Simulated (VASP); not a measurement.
# Zr8Se15O (a cell with a defect) in VASP: electric field gradients with PBE

Aim: the electric field gradients of Zr8Se15O (a cell with a defect) with PBE.

Program: VASP 6.6.1. These are calculated values, not measurements. Logs are shortened: lines on timing, memory, paths and dates and some standing lists are left out, and cuts for length are marked.

**1. The cell of the first run**

The cell holds a defect, 24 atoms: a = 7.622 Å, b = 7.622 Å, c = 12.800 Å, α = 90.00°, β = 90.00°, γ = 120.00°.

**2. Electric field gradients, PBE**

The input, INCAR:

```
SYSTEM = Zr8Se15O
  PREC = Accurate
  ENCUT = 520
  EDIFF = 1E-8
  ISMEAR = -1
  SIGMA = 0.01
  LREAL = Auto
  LASPH = .TRUE.
  NELM = 80
  ALGO = Normal
  ISIF = 2
  LWAVE = .FALSE.
  LCHARG = .FALSE.
  GGA = PE
  LEFG = .TRUE.
  NBANDS = 114
```

The input, KPOINTS:

```
regular mesh
0
G
  3 3 2
  0 0 0
```

The input, POSCAR:

```
Zr8Se15O
1.0
    7.6223050204      0.0000000000      0.0000000000
   -3.8111525102      6.6011097830      0.0000000000
    0.0000000000      0.0000000000     12.7998137800
Zr O Se
8 1 15
Direct
    0.0000000000      0.0000000000      0.0000000000
    0.0000000000      0.0000000000      0.5000000000
    0.0000000000      0.5000000000      0.0000000000
    0.0000000000      0.5000000000      0.5000000000
    0.5000000000      0.0000000000      0.0000000000
    0.5000000000      0.0000000000      0.5000000000
    0.5000000000      0.5000000000      0.0000000000
    0.5000000000      0.5000000000      0.5000000000
    0.3333333333      0.1666666667      0.3779412050
    0.3333333333      0.1666666667      0.8779412050
    0.3333333333      0.6666666667      0.3779412050
    0.3333333333      0.6666666667      0.8779412050
    0.8333333333      0.1666666667      0.3779412050
    0.8333333333      0.1666666667      0.8779412050
    0.8333333333      0.6666666667      0.3779412050
    0.8333333333      0.6666666667      0.8779412050
    0.1666666667      0.3333333333      0.1220587950
    0.1666666667      0.3333333333      0.6220587950
    0.1666666667      0.8333333333      0.1220587950
    0.1666666667      0.8333333333      0.6220587950
    0.6666666667      0.3333333333      0.1220587950
    0.6666666667      0.3333333333      0.6220587950
    0.6666666667      0.8333333333      0.1220587950
    0.6666666667      0.8333333333      0.6220587950
```

Potentials or basis: VASP PAW PBE potentials, release 64 (Zr_sv, O, Se).

On the command line:

```console
$ cat potpaw_PBE.64/Zr_sv/POTCAR potpaw_PBE.64/O/POTCAR potpaw_PBE.64/Se/POTCAR > POTCAR
$ mpirun -np 1 vasp_std > vasp.out
```

OUTCAR:

```text
SYSTEM = Zr8Se15O
   PREC = Accurate
   ENCUT = 520
   EDIFF = 1E-8
   ISMEAR = -1
   LREAL = Auto
   LASPH = .TRUE.
   NELM = 80
   ISIF = 2
   GGA = PE

 ion  position               nearest neighbor table
   1  0.000  0.000  0.000-  16 2.70  17 2.70  10 2.70  23 2.70  19 2.70  14 2.70   3 3.81   7 3.81
                             3 3.81   7 3.81   5 3.81   5 3.81
   2  0.000  0.000  0.500-  15 2.70  18 2.70   9 2.70  24 2.70  20 2.70  13 2.70   4 3.81   8 3.81
                             4 3.81   8 3.81   6 3.81   6 3.81
   3  0.000  0.500  0.000-  14 2.70  19 2.70  12 2.70  21 2.70  16 2.70  17 2.70   1 3.81   5 3.81
                             1 3.81   5 3.81   7 3.81   7 3.81
   4  0.000  0.500  0.500-  13 2.70  20 2.70  11 2.70  22 2.70  15 2.70  18 2.70   2 3.81   6 3.81
                             2 3.81   6 3.81   8 3.81   8 3.81
   5  0.500  0.000  0.000-  12 2.70  21 2.70  19 2.70  14 2.70  10 2.70  23 2.70   3 3.81   7 3.81
                             7 3.81   3 3.81   1 3.81   1 3.81
   6  0.500  0.000  0.500-  11 2.70  22 2.70  20 2.70  13 2.70   9 2.70  24 2.70   4 3.81   8 3.81
                             8 3.81   4 3.81   2 3.81   2 3.81
   7  0.500  0.500  0.000-  10 2.70  23 2.70  17 2.70  16 2.70  21 2.70  12 2.70   1 3.81   5 3.81
                             5 3.81   1 3.81   3 3.81   3 3.81
   8  0.500  0.500  0.500-   9 2.70  24 2.70  18 2.70  15 2.70  22 2.70  11 2.70   2 3.81   6 3.81
                             6 3.81   2 3.81   4 3.81   4 3.81
   9  0.333  0.167  0.378-   8 2.70   2 2.70   6 2.70
  10  0.333  0.167  0.878-   7 2.70   1 2.70   5 2.70
  11  0.333  0.667  0.378-   6 2.70   4 2.70   8 2.70
  12  0.333  0.667  0.878-   5 2.70   3 2.70   7 2.70
  13  0.833  0.167  0.378-   4 2.70   6 2.70   2 2.70
  14  0.833  0.167  0.878-   3 2.70   5 2.70   1 2.70
[... 8 lines left out ...]
  23  0.667  0.833  0.122-   7 2.70   1 2.70   5 2.70
  24  0.667  0.833  0.622-   8 2.70   2 2.70   6 2.70

  LATTYP: Found a hexagonal cell.
 ALAT       =     7.6223050204
 C/A-ratio  =     1.6792576190

  Lattice vectors:

 A1 = (   7.6223050204,   0.0000000000,   0.0000000000)
 A2 = (  -3.8111525102,   6.6011097830,   0.0000000000)
 A3 = (   0.0000000000,   0.0000000000,  12.7998137800)

Analysis of symmetry for initial positions (statically):
=====================================================================
 Subroutine PRICEL returns:
 Original cell was already a primitive cell.

 Routine SETGRP: Setting up the symmetry group for a
 hexagonal supercell.

 Subroutine GETGRP returns: Found  6 space group operations
 (whereof  2 operations were pure point group operations)
 out of a pool of 24 trial point group operations.

The static configuration has the point symmetry C_1h.
 The point group associated with its full space group is C_3v.

Analysis of symmetry for dynamics (positions and initial velocities):
=====================================================================
 Subroutine PRICEL returns:
 Original cell was already a primitive cell.

 Routine SETGRP: Setting up the symmetry group for a
 hexagonal supercell.

 Subroutine GETGRP returns: Found  6 space group operations
 (whereof  2 operations were pure point group operations)
 out of a pool of 24 trial point group operations.

The dynamic configuration has the point symmetry C_1h.
 The point group associated with its full space group is C_3v.

 Subroutine INISYM returns: Found  6 space group operations
 (whereof  2 operations are pure point group operations),
 and found     1 'primitive' translations

----------------------------------------------------------------------------------------

                                     Primitive cell

  volume of cell :     644.0312

  direct lattice vectors                    reciprocal lattice vectors
     7.622305020  0.000000000  0.000000000     0.131193910  0.075744839  0.000000000
    -3.811152510  6.601109783  0.000000000     0.000000000  0.151489679  0.000000000
     0.000000000  0.000000000 12.799813780     0.000000000  0.000000000  0.078126137

  length of vectors
[... 116 lines left out ...]
   TEBEG  =    0.0;   TEEND  =   0.0 temperature during run
   PSTRESS=    0.0 pullay stress
   NELECT =     192.0000    total number of electrons
   NUPDOWN=      -1.0000    fix difference up-down
   EMIN   =  10.00;   EMAX   =-10.00  energy-range for DOS
   EFERMI =   0.00;   METHOD = LEGACY
   ISMEAR =    -1;   SIGMA  =   0.01  broadening in eV -4-tet -1-fermi 0-gaus
   EFERMI_NEDOS =   21; number of points for ismear=-14 and -15
   IALGO  =     38    algorithm
   IMIX   =      4    mixing-type and parameters
     AMIX     =   0.40;   BMIX     =  1.00
     AMIX_MAG =   1.60;   BMIX_MAG =  1.00
  volume/ion in A,a.u.               =      26.83       181.09
  Fermi-wavevector in a.u.,A,eV,Ry     =   1.093636  2.066673 16.273118  1.196040
  Thomas-Fermi vector in A             =   2.229926
   LORBIT       =      0    0 simple, 1 ext, 2 COOP (PROOUT), +10 PAW based schemes
   GGA     = PE    functional components
   LHFCALC =     F    Hartree Fock is set to
   AEXX    =    0.0000 exact exchange contribution
   IVDW    =     0    specifies the selected vdW correction
   LEPSILON=     F    determine dielectric tensor
   LRPA    =     F    only Hartree local field effects (RPA)
 non-spin polarized calculation
  energy-cutoff  :      520.00
  volume of cell :      644.03
 maximum number of plane-waves:     17393
 NGX is ok and might be reduce to    60

 number of electron     192.0000028 magnetization

 Free energy of the ion-electron system (eV)
  ---------------------------------------------------
  ext. energy  EPLUGINS =         0.00000000
  ---------------------------------------------------
  free energy    TOTEN  =      -157.62481010 eV

  energy without entropy =     -157.62481010  energy(sigma->0) =     -157.62481010

 E-fermi :   3.7723     XC(G=0):  -9.1214

 val. band max:        3.5717537136   @ k =   0.0000   0.0000   0.0000
 cond. band min:       3.9632235447   @ k =   0.0000   0.0000   0.0000
 fundamental gap:      0.3914698312
 Fermi energy:         3.7723199485

 k-point     1 :       0.0000    0.0000    0.0000
  band No.  band energies     occupation
      1     -46.1827      2.00000
      2     -46.1747      2.00000
      3     -46.1747      2.00000
      4     -46.0092      2.00000
      5     -45.8621      2.00000
      6     -45.8525      2.00000
[... 655 lines left out ...]
    107       5.3976      0.00000
    108       5.4437      0.00000
 [bands above 108 left out]

------------------------ aborting loop because EDIFF is reached ----------------------------------------

  FORCE on cell =-STRESS in cart. coord.  units (eV):
  Direction    XX          YY          ZZ          XY          YZ          ZX
  --------------------------------------------------------------------------------------
  -------------------------------------------------------------------------------------
  Total       -5.3346902     -5.3346902     -2.6682972     -0.0000000     -0.0000000      0.0000000
  in kB      -13.2712814    -13.2712814     -6.6380092     -0.0000000     -0.0000000      0.0000000
  external PRESSURE =     -11.0601906 kB  Pullay stress =       0.0000000 kB

 VOLUME and BASIS-vectors are now :
 -----------------------------------------------------------------------------
  energy-cutoff  :      520.00
  volume of cell :      644.03
      direct lattice vectors                 reciprocal lattice vectors
     7.622305020  0.000000000  0.000000000     0.131193910  0.075744839  0.000000000
    -3.811152510  6.601109783  0.000000000     0.000000000  0.151489679  0.000000000
     0.000000000  0.000000000 12.799813780     0.000000000  0.000000000  0.078126137

 POSITION                                       TOTAL-FORCE (eV/Angst)
 -----------------------------------------------------------------------------------
      0.00000      0.00000      0.00000         0.030696      0.017722      0.060256
      0.00000      0.00000      6.39991         1.267613      0.731856     -1.350891
     -1.90558      3.30055      0.00000         0.000000      0.000000      0.077577
     -1.90558      3.30055      6.39991         0.000000      0.000000     -0.099100
      3.81115      0.00000      0.00000        -0.030696      0.017722      0.060256
      3.81115      0.00000      6.39991        -1.267613      0.731856     -1.350891
[... 16 lines left out ...]
      1.90558      5.50092      1.56233         0.000000      0.000000      0.098437
      1.90558      5.50092      7.96224         0.000000      0.000000     -0.123629
 -----------------------------------------------------------------------------------
    total drift:                               -0.000007      0.000004     -0.009639

  FREE ENERGIE OF THE ION-ELECTRON SYSTEM (eV)
  ---------------------------------------------------
  free  energy   TOTEN  =      -157.6248100994 eV

  energy  without entropy=     -157.6248100992  energy(sigma->0) =     -157.62481010

 Electric field gradients (V/A^2)
---------------------------------------------------------------------
 ion       V_xx      V_yy      V_zz      V_xy      V_xz      V_yz
---------------------------------------------------------------------
   1      11.441    10.969   -22.410     0.408    -0.313    -0.181
   2      17.283    -6.311   -10.971    20.433   -37.607   -21.712
   3      11.389    11.389   -22.777    -0.000     0.000    -0.000
   4      12.054    12.054   -24.108    -0.000     0.000    -0.000
   5      11.441    10.969   -22.410    -0.408     0.313    -0.181
   6      17.283    -6.311   -10.971   -20.433    37.607   -21.712
[... 16 lines left out ...]
  23      -0.659    -0.659     1.319    -0.000     0.000    -0.000
  24       1.725     1.725    -3.451    -0.000     0.000    -0.000
---------------------------------------------------------------------

 Electric field gradients after diagonalization (V/A^2)
 (convention: |V_zz| > |V_xx| > |V_yy|)
----------------------------------------------------------------------
 ion       V_xx      V_yy      V_zz     asymmetry (V_yy - V_xx)/ V_zz
----------------------------------------------------------------------
   1      11.680    10.734   -22.414       0.042
   2     -38.765   -18.108    56.874       0.363
   3      11.389    11.389   -22.777       0.000
   4      12.054    12.054   -24.108       0.000
   5      11.680    10.733   -22.414       0.042
   6     -38.765   -18.108    56.874       0.363
[... 16 lines left out ...]
  23      -0.659    -0.659     1.319       0.000
  24       1.725     1.725    -3.451       0.000
----------------------------------------------------------------------

           NMR quadrupolar parameters

 Cq : quadrupolar parameter    Cq=e*Q*V_zz/h
 eta: asymmetry parameters     (V_yy - V_xx)/ V_zz
 Q  : nuclear electric quadrupole moment in mb (millibarn)
----------------------------------------------------------------------
 ion       Cq(MHz)       eta       Q (mb)
----------------------------------------------------------------------
   1      -0.054       0.042       1.000
   2       0.138       0.363       1.000
   3      -0.055       0.000       1.000
   4      -0.058       0.000       1.000
   5      -0.054       0.042       1.000
   6       0.138       0.363       1.000
[... 16 lines left out ...]
  23       0.003       0.000       1.000
  24      -0.008       0.000       1.000
----------------------------------------------------------------------
```

It took 31 min on 1 thread of Oxide Virtual Turin-like, shared host; peak memory 0.81 GiB.

What came out:

* Free energy: -157.6248 eV
* Pressure: -1.1 GPa
* Largest force: 4.062 eV/Å
* Band gap on the k mesh: 0.39 eV
* Largest electric field gradient by atom: Zr -22.4, +56.9, -22.8, -24.1 (each value once); O +20.6; Se -1.1, -17.9, -3.1, -2.1, -6.0, +1.3, -3.5 (each value once) V/Å²

Forces in eV/Å, atoms in the order of the input:
```
Zr   0.031  0.018  0.060
Zr   1.268  0.732 -1.351
Zr   0.000  0.000  0.078
Zr   0.000  0.000 -0.099
Zr  -0.031  0.018  0.060
Zr  -1.268  0.732 -1.351
Zr   0.000 -0.035  0.060
Zr   0.000 -1.464 -1.351
O    0.000  0.000  4.062
Se   0.000  0.000 -0.118
Se   0.060  0.034 -0.003
Se   0.013  0.007 -0.134
Se   0.000 -0.069 -0.003
Se   0.000 -0.015 -0.134
Se  -0.060  0.034 -0.003
Se  -0.013  0.007 -0.134
Se   0.018 -0.010  0.081
Se   0.091 -0.053  0.047
Se   0.000  0.020  0.081
Se   0.000  0.106  0.047
Se  -0.018 -0.010  0.081
Se  -0.091 -0.053  0.047
Se   0.000  0.000  0.098
Se   0.000  0.000 -0.124
```

Stress tensor (GPa, compression positive):
```
-1.33  0.00  0.00
 0.00 -1.33  0.00
 0.00  0.00 -0.66
```

Levels at points of the mesh, in eV from the valence-band top:
```
           k point  band 93  band 94  band 95  band 96  band 97  band 98  band 99  band 100
(0.00, 0.00, 0.00)    -0.28    -0.20     0.00     0.00     0.39     0.43     0.43      0.59
(0.00, 0.00, 0.50)    -0.27    -0.27    -0.01    -0.01     0.42     0.51     0.51      0.59
```

Electric field gradients, principal values (V/Å²):
```csv
atom,least,middle,greatest (by size)
1 Zr,10.734,11.680,-22.414
2 Zr,-18.108,-38.765,56.874
3 Zr,11.389,11.389,-22.777
4 Zr,12.054,12.054,-24.108
5 Zr,10.733,11.680,-22.414
6 Zr,-18.108,-38.765,56.874
7 Zr,10.734,11.680,-22.414
8 Zr,-18.108,-38.765,56.874
9 O,-10.312,-10.318,20.631
10 Se,0.552,0.552,-1.104
11 Se,1.214,16.703,-17.917
12 Se,0.991,2.119,-3.109
13 Se,1.214,16.703,-17.917
14 Se,0.991,2.119,-3.109
15 Se,1.214,16.704,-17.918
16 Se,0.991,2.119,-3.109
17 Se,0.956,1.176,-2.132
18 Se,1.239,4.741,-5.980
19 Se,0.956,1.176,-2.132
20 Se,1.239,4.742,-5.980
21 Se,0.956,1.176,-2.132
22 Se,1.239,4.742,-5.980
23 Se,-0.659,-0.659,1.319
24 Se,1.725,1.725,-3.451
```

Caveat: semilocal functionals underestimate gaps, and a narrow one can read as zero; without QUAD_EFG the Cq values of the log hold for a quadrupole moment of 1 mb, not for the nuclei.
